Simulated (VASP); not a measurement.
# Ga3Sb2As (P6_3mc) in VASP: further runs

The runs below take Ga3Sb2As through single point, with PBE.

All numbers are computed with VASP 6.6.1; they aren't measurements. Logs are shortened: lines on timing, memory, paths and dates and some standing lists are left out, and cuts for length are marked.

## Step 1: The cell of the first run

Symmetry: P6_3mc, No. 186, hexagonal system. Conventional cell: a = 4.275 Å, b = 4.275 Å, c = 21.135 Å, α = 90.00°, β = 90.00°, γ = 120.00°. Ga (site symmetry 3m) has 1 As at 2.50 Å and 3 Sb at 2.65 Å within 3.3 Å. Ga (site symmetry 3m) has 4 Sb at 2.65 to 2.69 Å within 3.5 Å. Ga (site symmetry 3m) has 3 As at 2.58 Å and 1 Sb at 2.70 Å within 3.4 Å. Sb (site symmetry 3m) has 4 Ga at 2.65 to 2.70 Å within 3.5 Å. Within 3.5 Å of Sb (site symmetry 3m) lie 4 Ga at 2.65 to 2.69 Å. Within 3.3 Å of As (site symmetry 3m) lie 4 Ga at 2.50 to 2.58 Å.

## Step 2: Single point, PBE

Contents of INCAR:

```
SYSTEM = Ga3Sb2As
PREC = Accurate
ENCUT = 520
EDIFF = 1E-6
ISMEAR = 0
SIGMA = 0.01
LREAL = .FALSE.
LASPH = .TRUE.
NELM = 100
ALGO = Normal
ISIF = 2
LWAVE = .FALSE.
LCHARG = .TRUE.
GGA = PE
LELF = .TRUE.
LVHAR = .TRUE.
NBANDS = 66
```

Contents of KPOINTS:

```
Automatic mesh
0
G
  12 12 2
  0 0 0
```

Contents of POSCAR:

```
Ga3Sb2As
1.0
    4.2753646265      0.0000000000      0.0000000000
   -2.1376823133      3.7025743770      0.0000000000
    0.0000000000      0.0000000000     21.1352142000
Ga Sb As
6 4 2
Direct
    0.3333333333      0.6666666667      0.3394110000
    0.3333333333      0.6666666667      0.6669320000
    0.3333333333      0.6666666667      0.9939140000
    0.6666666667      0.3333333333      0.1669320000
    0.6666666667      0.3333333333      0.4939140000
    0.6666666667      0.3333333333      0.8394110000
    0.3333333333      0.6666666667      0.1218400000
    0.3333333333      0.6666666667      0.7940080000
    0.6666666667      0.3333333333      0.2940080000
    0.6666666667      0.3333333333      0.6218400000
    0.3333333333      0.6666666667      0.4578950000
    0.6666666667      0.3333333333      0.9578950000
```

Potentials or basis: VASP PAW PBE potentials, release 64 (Ga_d, Sb, As).

The run is started by

```console
$ cat potpaw_PBE.64/Ga_d/POTCAR potpaw_PBE.64/Sb/POTCAR potpaw_PBE.64/As/POTCAR > POTCAR
$ mpirun -np 1 vasp_std > vasp.out
```

OUTCAR:

```text
SYSTEM = Ga3Sb2As
   PREC = Accurate
   ENCUT = 520
   EDIFF = 1E-6
   ISMEAR = 0
   LREAL = .FALSE.
   LASPH = .TRUE.
   NELM = 100
   ISIF = 2
   GGA = PE

 ion  position               nearest neighbor table
   1  0.333  0.667  0.339-  11 2.50   9 2.65   9 2.65   9 2.65
   2  0.333  0.667  0.667-  10 2.65  10 2.65  10 2.65   8 2.69
   3  0.333  0.667  0.994-  12 2.58  12 2.58  12 2.58   7 2.70
   4  0.667  0.333  0.167-   7 2.65   7 2.65   7 2.65   9 2.69
   5  0.667  0.333  0.494-  11 2.58  11 2.58  11 2.58  10 2.70
   6  0.667  0.333  0.839-  12 2.50   8 2.65   8 2.65   8 2.65
   7  0.333  0.667  0.122-   4 2.65   4 2.65   4 2.65   3 2.70
   8  0.333  0.667  0.794-   6 2.65   6 2.65   6 2.65   2 2.69
   9  0.667  0.333  0.294-   1 2.65   1 2.65   1 2.65   4 2.69
  10  0.667  0.333  0.622-   2 2.65   2 2.65   2 2.65   5 2.70
  11  0.333  0.667  0.458-   1 2.50   5 2.58   5 2.58   5 2.58
  12  0.667  0.333  0.958-   6 2.50   3 2.58   3 2.58   3 2.58

  LATTYP: Found a hexagonal cell.
 ALAT       =     4.2753646265
 C/A-ratio  =     4.9434881107

  Lattice vectors:

 A1 = (   4.2753646265,   0.0000000000,   0.0000000000)
 A2 = (  -2.1376823133,   3.7025743770,   0.0000000000)
 A3 = (   0.0000000000,   0.0000000000,  21.1352142000)

Analysis of symmetry for initial positions (statically):
=====================================================================
 Subroutine PRICEL returns:
 Original cell was already a primitive cell.

 Routine SETGRP: Setting up the symmetry group for a
 hexagonal supercell.

 Subroutine GETGRP returns: Found 12 space group operations
 (whereof  6 operations were pure point group operations)
 out of a pool of 24 trial point group operations.

The static configuration has the point symmetry C_3v.
 The point group associated with its full space group is C_6v.

Analysis of symmetry for dynamics (positions and initial velocities):
=====================================================================
 Subroutine PRICEL returns:
 Original cell was already a primitive cell.

 Routine SETGRP: Setting up the symmetry group for a
 hexagonal supercell.

 Subroutine GETGRP returns: Found 12 space group operations
 (whereof  6 operations were pure point group operations)
 out of a pool of 24 trial point group operations.

The dynamic configuration has the point symmetry C_3v.
 The point group associated with its full space group is C_6v.

 Subroutine INISYM returns: Found 12 space group operations
 (whereof  6 operations are pure point group operations),
 and found     1 'primitive' translations

----------------------------------------------------------------------------------------

                                     Primitive cell

  volume of cell :     334.5674

  direct lattice vectors                    reciprocal lattice vectors
     4.275364627  0.000000000  0.000000000     0.233898179  0.135041177  0.000000000
    -2.137682313  3.702574377  0.000000000     0.000000000  0.270082353  0.000000000
     0.000000000  0.000000000 21.135214200     0.000000000  0.000000000  0.047314401

  length of vectors
     4.275364627  4.275364627 21.135214200     0.270082353  0.270082353  0.047314401

  position of ions in fractional coordinates (direct lattice)
     0.333333333  0.666666667  0.339411000
     0.333333333  0.666666667  0.666932000
     0.333333333  0.666666667  0.993914000
     0.666666667  0.333333333  0.166932000
     0.666666667  0.333333333  0.493914000
     0.666666667  0.333333333  0.839411000
     0.333333333  0.666666667  0.121840000
     0.333333333  0.666666667  0.794008000
     0.666666667  0.333333333  0.294008000
     0.666666667  0.333333333  0.621840000
     0.333333333  0.666666667  0.457895000
     0.666666667  0.333333333  0.957895000

  ion indices of the primitive-cell ions
   primitive index   ion index
                 1           1
                 2           2
                 3           3
                 4           4
                 5           5
                 6           6
                 7           7
                 8           8
                 9           9
                10          10
                11          11
                12          12

----------------------------------------------------------------------------------------

 KPOINTS: Automatic mesh

Automatic generation of k-mesh.
 Grid dimensions read from file:
 generate k-points for:   12   12    2

 Generating k-lattice:

  Cartesian coordinates                     Fractional coordinates (reciprocal lattice)
     0.019491515  0.011253431  0.000000000     0.083333333  0.000000000  0.000000000
     0.000000000  0.022506863  0.000000000     0.000000000  0.083333333  0.000000000
     0.000000000  0.000000000  0.023657201     0.000000000  0.000000000  0.500000000

  Length of vectors
     0.022506863  0.022506863  0.023657201

  Shift w.r.t. Gamma in fractional coordinates (k-lattice)
     0.000000000  0.000000000  0.000000000

[... 52 lines left out ...]
   IALGO  =     38    algorithm
   IMIX   =      4    mixing-type and parameters
     AMIX     =   0.40;   BMIX     =  1.00
     AMIX_MAG =   1.60;   BMIX_MAG =  1.00
  volume/ion in A,a.u.               =      27.88       188.15
  Fermi-wavevector in a.u.,A,eV,Ry     =   1.123022  2.122204 17.159370  1.261178
  Thomas-Fermi vector in A             =   2.259686
   LORBIT       =      0    0 simple, 1 ext, 2 COOP (PROOUT), +10 PAW based schemes
   GGA     = PE    functional components
   LHFCALC =     F    Hartree Fock is set to
   AEXX    =    0.0000 exact exchange contribution
   IVDW    =     0    specifies the selected vdW correction
   LEPSILON=     F    determine dielectric tensor
   LRPA    =     F    only Hartree local field effects (RPA)
 non-spin polarized calculation
 Gauss-broadening in eV      SIGMA  =   0.01
  energy-cutoff  :      520.00
  volume of cell :      334.57
 maximum number of plane-waves:      9072
 NGX is ok and might be reduce to    32

 number of electron     108.0000037 magnetization

 Free energy of the ion-electron system (eV)
  ---------------------------------------------------
  ext. energy  EPLUGINS =         0.00000000
  ---------------------------------------------------
  free energy    TOTEN  =       -45.54504489 eV

  energy without entropy =      -45.54496531  energy(sigma->0) =      -45.54500510

 E-fermi :   4.2955     XC(G=0):  -9.0284

 val. band max:        4.2954733477   @ k =   0.0000   0.0000   0.5000
 cond. band min:       4.3865961939   @ k =   0.0000   0.0000   0.0000
 fundamental gap:      0.0911228462
 Fermi energy:         4.2955059085

 k-point     1 :       0.0000    0.0000    0.0000
  band No.  band energies     occupation
      1     -10.9348      2.00000
      2     -10.9348      2.00000
      3     -10.9048      2.00000
      4     -10.9048      2.00000
      5     -10.9048      2.00000
      6     -10.9048      2.00000
[... 58 lines left out ...]
     65       7.4486      0.00000
     66       7.5350      0.00000

 k-point     2 :       0.0833   -0.0000    0.0000
  band No.  band energies     occupation
      1     -10.9351      2.00000
      2     -10.9351      2.00000
      3     -10.9057      2.00000
      4     -10.9057      2.00000
      5     -10.9038      2.00000
      6     -10.9038      2.00000
[... 58 lines left out ...]
     65       7.6049      0.00000
     66       7.6477      0.00000

 k-point     3 :       0.1667    0.0000    0.0000
  band No.  band energies     occupation
      1     -10.9366      2.00000
      2     -10.9366      2.00000
      3     -10.9076      2.00000
      4     -10.9076      2.00000
      5     -10.9013      2.00000
      6     -10.9013      2.00000
[... 1438 lines left out ...]
     65       8.1520      0.00000
     66       8.2017      0.00000

 k-point    24 :       0.3333    0.0000    0.5000
  band No.  band energies     occupation
      1     -10.9450      2.00000
      2     -10.9450      2.00000
      3     -10.9086      2.00000
      4     -10.9086      2.00000
      5     -10.8952      2.00000
      6     -10.8952      2.00000
[... 58 lines left out ...]
     65       8.3619      0.00000
     66       8.3684      0.00000

 [... further k-points ...]

------------------------ aborting loop because EDIFF is reached ----------------------------------------

  FORCE on cell =-STRESS in cart. coord.  units (eV):
  Direction    XX          YY          ZZ          XY          YZ          ZX
  --------------------------------------------------------------------------------------
  -------------------------------------------------------------------------------------
  Total        0.1974048      0.1974048      0.2405260     -0.0000000      0.0000000      0.0000000
  in kB        0.9453329      0.9453329      1.1518316     -0.0000000      0.0000000      0.0000000
  external PRESSURE =       1.0141658 kB  Pullay stress =       0.0000000 kB

 VOLUME and BASIS-vectors are now :
 -----------------------------------------------------------------------------
  energy-cutoff  :      520.00
  volume of cell :      334.57
      direct lattice vectors                 reciprocal lattice vectors
     4.275364627  0.000000000  0.000000000     0.233898179  0.135041177  0.000000000
    -2.137682313  3.702574377  0.000000000     0.000000000  0.270082353  0.000000000
     0.000000000  0.000000000 21.135214200     0.000000000  0.000000000  0.047314401

 POSITION                                       TOTAL-FORCE (eV/Angst)
 -----------------------------------------------------------------------------------
     -0.00000      2.46838      7.17352         0.000000     -0.000000     -0.008553
     -0.00000      2.46838     14.09575        -0.000000      0.000000     -0.000053
     -0.00000      2.46838     21.00659         0.000000      0.000000      0.004337
      2.13768      1.23419      3.52814        -0.000000     -0.000000     -0.000053
      2.13768      1.23419     10.43898        -0.000000      0.000000      0.004337
      2.13768      1.23419     17.74113        -0.000000      0.000000     -0.008553
     -0.00000      2.46838      2.57511         0.000000      0.000000     -0.001109
     -0.00000      2.46838     16.78153         0.000000      0.000000     -0.000336
      2.13768      1.23419      6.21392        -0.000000      0.000000     -0.000336
      2.13768      1.23419     13.14272         0.000000     -0.000000     -0.001109
     -0.00000      2.46838      9.67771         0.000000     -0.000000      0.005714
      2.13768      1.23419     20.24532        -0.000000      0.000000      0.005714
 -----------------------------------------------------------------------------------
    total drift:                               -0.000001     -0.000001     -0.001104

  FREE ENERGIE OF THE ION-ELECTRON SYSTEM (eV)
  ---------------------------------------------------
  free  energy   TOTEN  =       -45.5450448878 eV

  energy  without entropy=      -45.5449653125  energy(sigma->0) =      -45.54500510
```

Run time: 28 min. Hardware: 1 thread of Intel Xeon 8259CL, shared host; peak memory 0.87 GiB.

What came out:

- Free energy: -45.5450 eV
- Pressure: 0.1 GPa
- Largest force: 0.009 eV/Å
- Band gap on the k mesh: zero (filled and empty bands touch)

Forces on the atoms (eV/Å):
```
Ga   0.000  0.000 -0.009
Ga   0.000  0.000  0.000
Ga   0.000  0.000  0.004
Ga   0.000  0.000  0.000
Ga   0.000  0.000  0.004
Ga   0.000  0.000 -0.009
Sb   0.000  0.000 -0.001
Sb   0.000  0.000  0.000
Sb   0.000  0.000  0.000
Sb   0.000  0.000 -0.001
As   0.000  0.000  0.006
As   0.000  0.000  0.006
```

Caveat: semilocal functionals underestimate gaps, and a narrow one can read as zero; spin-orbit coupling is left out, which moves the levels of the heavy elements.

## Step 3: Single point, PBE

Contents of INCAR:

```
SYSTEM = Ga3Sb2As
  PREC = Accurate
  ENCUT = 520
  EDIFF = 1E-7
  ISMEAR = 0
  SIGMA = 0.1
  LREAL = .False.
  LASPH = .True.
  NELM = 80
  ALGO = Normal
  ISIF = 2
  LWAVE = .False.
  LCHARG = .True.
  GGA = PE
  LELF = .True.
  LVHAR = .True.
  NBANDS = 66
```

Contents of KPOINTS:

```
regular mesh
0
Gamma
  6 6 1
  0 0 0
```

Contents of POSCAR:

```
Ga3Sb2As
1.0
    4.2753646000      0.0000000000      0.0000000000
   -2.1376823000      3.7025744000      0.0000000000
    0.0000000000      0.0000000000     21.1352142000
Ga Sb As
6 4 2
Direct
    0.3333333000      0.6666667000      0.3394110000
    0.3333333000      0.6666667000      0.6669320000
    0.3333333000      0.6666667000      0.9939140000
    0.6666667000      0.3333333000      0.1669320000
    0.6666667000      0.3333333000      0.4939140000
    0.6666667000      0.3333333000      0.8394110000
    0.3333333000      0.6666667000      0.1218400000
    0.3333333000      0.6666667000      0.7940080000
    0.6666667000      0.3333333000      0.2940080000
    0.6666667000      0.3333333000      0.6218400000
    0.3333333000      0.6666667000      0.4578950000
    0.6666667000      0.3333333000      0.9578950000
```

Potentials or basis: VASP PAW PBE potentials, release 64 (Ga_d, Sb, As).

The run is started by

```console
$ cat potpaw_PBE.64/Ga_d/POTCAR potpaw_PBE.64/Sb/POTCAR potpaw_PBE.64/As/POTCAR > POTCAR
$ mpirun -np 1 vasp_std > vasp.out
```

Run time: 4.3 min. Hardware: 1 thread of Oxide Virtual Turin-like, shared host; peak memory 0.45 GiB.

The run converged. Its results:

* Free energy: -45.4687 eV
* Pressure: 0.2 GPa
* Largest force: 0.072 eV/Å
* Band gap on the k mesh: 0.20 eV

Forces on the atoms (eV/Å):
```
Ga   0.000  0.000  0.051
Ga   0.000  0.000  0.039
Ga   0.000  0.000 -0.072
Ga   0.000  0.000  0.039
Ga   0.000  0.000 -0.072
Ga   0.000  0.000  0.051
Sb   0.000  0.000 -0.025
Sb   0.000  0.000 -0.050
Sb   0.000  0.000 -0.050
Sb   0.000  0.000 -0.025
As   0.000  0.000  0.056
As   0.000  0.000  0.056
```

Stress tensor (GPa, compression positive):
```
0.23 0.00 0.00
0.00 0.23 0.00
0.00 0.00 0.07
```

Levels at points of the mesh, in eV from the valence-band top:
| k point | band 52 | band 53 | band 54 | band 55 | band 56 | band 57 |
| --- | --- | --- | --- | --- | --- | --- |
| (0.00, 0.00, 0.00) | -0.02 | -0.02 | 0.00 | 0.20 | 0.20 | 0.70 |
| (0.50, 0.00, 0.00) | -1.52 | -1.35 | -1.03 | 0.60 | 0.83 | 0.99 |

Caveat: semilocal functionals underestimate gaps, and a narrow one can read as zero; spin-orbit coupling is left out, which moves the levels of the heavy elements. A k mesh can miss the band edges.

## Step 4: Single point, PBE

Contents of INCAR:

```
PREC = Accurate
ENCUT = 520
EDIFF = 1E-6
ISMEAR = 0
SIGMA = 0.2
LREAL = False
LASPH = True
NELM = 60
ALGO = Normal
ISIF = 2
LWAVE = False
LCHARG = True
GGA = PE
LELF = True
LVHAR = True
NBANDS = 66
```

Contents of KPOINTS:

```
regular mesh
0
Gamma
  6 6 1
```

Contents of POSCAR:

```
Ga3Sb2As
1.0
    4.2753646265      0.0000000000      0.0000000000
   -2.1376823133      3.7025743770      0.0000000000
    0.0000000000      0.0000000000     21.1352142000
Ga Sb As
6 4 2
Direct
    0.3333333333      0.6666666667      0.3394110000
    0.3333333333      0.6666666667      0.6669320000
    0.3333333333      0.6666666667      0.9939140000
    0.6666666667      0.3333333333      0.1669320000
    0.6666666667      0.3333333333      0.4939140000
    0.6666666667      0.3333333333      0.8394110000
    0.3333333333      0.6666666667      0.1218400000
    0.3333333333      0.6666666667      0.7940080000
    0.6666666667      0.3333333333      0.2940080000
    0.6666666667      0.3333333333      0.6218400000
    0.3333333333      0.6666666667      0.4578950000
    0.6666666667      0.3333333333      0.9578950000
```

The run is started by

```console
$ cat potpaw_PBE.64/Ga_d/POTCAR potpaw_PBE.64/Sb/POTCAR potpaw_PBE.64/As/POTCAR > POTCAR
$ mpirun -np 1 vasp_std > vasp.out
```

Run time: 3.5 min. Hardware: 1 thread of Oxide Virtual Turin-like, shared host; peak memory 0.45 GiB.

The run converged. Its results:

* Free energy: -45.4734 eV
* Pressure: 0.2 GPa
* Largest force: 0.066 eV/Å
* Band gap on the k mesh: 0.21 eV

Forces on the atoms (eV/Å):
```
Ga   0.000  0.000  0.047
Ga   0.000  0.000  0.035
Ga   0.000  0.000 -0.066
Ga   0.000  0.000  0.035
Ga   0.000  0.000 -0.066
Ga   0.000  0.000  0.047
Sb   0.000  0.000 -0.021
Sb   0.000  0.000 -0.047
Sb   0.000  0.000 -0.047
Sb   0.000  0.000 -0.021
As   0.000  0.000  0.052
As   0.000  0.000  0.052
```

Stress tensor (GPa, compression positive):
```
0.23 0.00 0.00
0.00 0.23 0.00
0.00 0.00 0.09
```

Levels at points of the mesh, in eV from the valence-band top:
| k point | band 50 | band 51 | band 52 | band 53 | band 54 | band 55 | band 56 | band 57 | band 58 | band 59 |
| --- | --- | --- | --- | --- | --- | --- | --- | --- | --- | --- |
| (0.00, 0.00, 0.00) | -0.36 | -0.16 | -0.02 | -0.02 | 0.00 | 0.21 | 0.21 | 0.71 | 1.03 | 1.19 |
| (0.50, 0.00, 0.00) | -1.77 | -1.60 | -1.52 | -1.34 | -1.03 | 0.60 | 0.84 | 0.99 | 1.11 | 1.34 |

Caveat: semilocal functionals underestimate gaps, and a narrow one can read as zero; spin-orbit coupling is left out, which moves the levels of the heavy elements.

## Step 5: Overview

| k mesh | smearing | gap on the mesh (eV) | pressure (GPa) | largest force (eV/Å) |
| --- | --- | --- | --- | --- |
| 12 × 12 × 2 | gaussian 0.01 eV | none | 0.1 | 0.01 |
| 6 × 6 × 1 | gaussian 0.1 eV | 0.20 | 0.2 | 0.07 |
| 6 × 6 × 1 | gaussian 0.2 eV | 0.21 | 0.2 | 0.07 |

Alike in all rows: task single point; level PBE; potentials or basis VASP PAW PBE potentials, release 64 (Ga_d, Sb, As); no spin polarisation; cell as given; cutoff (eV) 520.

Caveats: semilocal functionals underestimate gaps, and a narrow one can read as zero; spin-orbit coupling is left out, which moves the levels of the heavy elements.

Total energies depend on the potentials used, so only differences within one code and one set of settings carry meaning.

The gap in the log of VASP goes by the Fermi energy; the results here count the filled bands.